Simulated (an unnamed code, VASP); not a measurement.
Two plane-wave programs on TiO2

The input INCAR:

```
PREC = Accurate
ENCUT = 600
EDIFF = 1E-6
ISMEAR = 0
SIGMA = 0.02
LREAL = F
LASPH = T
NELM = 120
ALGO = Normal
ISIF = 2
LWAVE = F
LCHARG = T
GGA = PE
LELF = T
LVHAR = T
NBANDS = 33
GGA_COMPAT = F
```

KPOINTS

```
regular mesh
0
Gamma
  10 10 10
```

File POSCAR:

```
TiO2
1.0
   -1.8994163961      1.8994163961      4.8502715319
    1.8994163961     -1.8994163961      4.8502715319
    1.8994163961      1.8994163961     -4.8502715319
Ti O
2 4
Direct
    0.0000000000      0.0000000000      0.0000000000
    0.7500000000      0.2500000000      0.5000000000
    0.2064557472      0.2064557472      0.0000000000
    0.9564557472      0.4564557472      0.5000000000
    0.5435442528      0.0435442528      0.5000000000
    0.7935442528      0.7935442528      0.0000000000
```

Input for the unnamed code:

```yaml
crystal:
  lattice:
    - [-1.8994163961, 1.8994163961, 4.8502715319]
    - [1.8994163961, -1.8994163961, 4.8502715319]
    - [1.8994163961, 1.8994163961, -4.8502715319]
  atoms:
    - { symbol: Ti, position: [0.0, 0.0, 0.0] }
    - { symbol: Ti, position: [0.75, 0.25, 0.5] }
    - { symbol: O, position: [0.2064557472, 0.2064557472, 0.0] }
    - { symbol: O, position: [0.9564557472, 0.4564557472, 0.5] }
    - { symbol: O, position: [0.5435442528, 0.0435442528, 0.5] }
    - { symbol: O, position: [0.7935442528, 0.7935442528, 0.0] }
basis:
  ecutwfc: 420
kpoints:
  mp_grid: { grid: [10, 10, 10] }
  band_path:
    path:
      - [[0.0, 0.0, 0.0], [0.0, 0.0, 0.5], [0.25, 0.25, 0.25], [0.0, 0.5, 0.0], [0.0, 0.0, 0.0], [0.5, 0.5, -0.5], [0.28833966, 0.71166034, -0.28833966]]
      - [[-0.28833966, 0.28833966, 0.28833966], [0.0, 0.0, 0.0]]
      - [[0.0, 0.0, 0.5], [-0.07667932, 0.07667932, 0.5]]
      - [[0.5, 0.5, -0.07667932], [0.5, 0.5, -0.5]]
    npoints: 10
hamiltonian:
  xc: pbe
  pseudopotentials: { kind: paw }
scf:
  occupations: { method: gaussian, width: 0.02 }
  n_extra_bands: 9
output:
  forces: true
  stress: true
  eigenvalues: true
  dos: { projected: false, de: 0.02, nscf_kmesh: { grid: [15, 15, 15] } }
  write_density: true
  write_potential: true
  elf: true
  volumetric_format: npy
```

Alike in both runs: task single point; functional PBE; k mesh 10 × 10 × 10; occupations gaussian, width 0.02 eV; no spin polarisation.

|  | VASP | unnamed code |
| --- | --- | --- |
| version | VASP 6.6.1 | unnamed code |
| potentials or method | VASP PAW PBE potentials, release 64 (Ti_sv, O) | scalar-relativistic, plane waves, PAW |
| plane-wave cutoff (eV) | 600 | 420 |
| valence electrons in the cell | 48 | 48 |

VASP gave:

```
gap on the k mesh at the Fermi level (eV) : 2.11
least direct gap on the mesh (eV)         : 2.41
pressure (GPa)                            : 0.4
rms of the force components (eV/Å)        : 0.008
```

Q: Which values does the unnamed code return?

A: gap on the k mesh at the Fermi level (eV): 2.14; least direct gap on the mesh (eV): 2.43; pressure (GPa): 0.0; rms of the force components (eV/Å): 0.000.

Atom by atom the forces differ by 0.008 eV/Å (rms over components). With one functional, cell and mesh, what is left measures potentials, basis and numerics.

Run times:

|  | unnamed code | VASP |
| --- | --- | --- |
| wall time | 61 s | not given |
| run on | 1 thread | 1 core |
| processor | Arm Neoverse N1 | virtual AMD Turin |
| launch command | `dft run input.yaml --threads 1 --pin off --max-ram 3072MiB --backend cpu --events-out ev --progress --plain --runs-dir out` | `mpirun -np 1 vasp_std > vasp.out` |

Each run was timed once on a host shared with other jobs, which can slow it. A run may also have computed things that aren't shown. The unnamed code was a development build. These times show the scale of the cost.
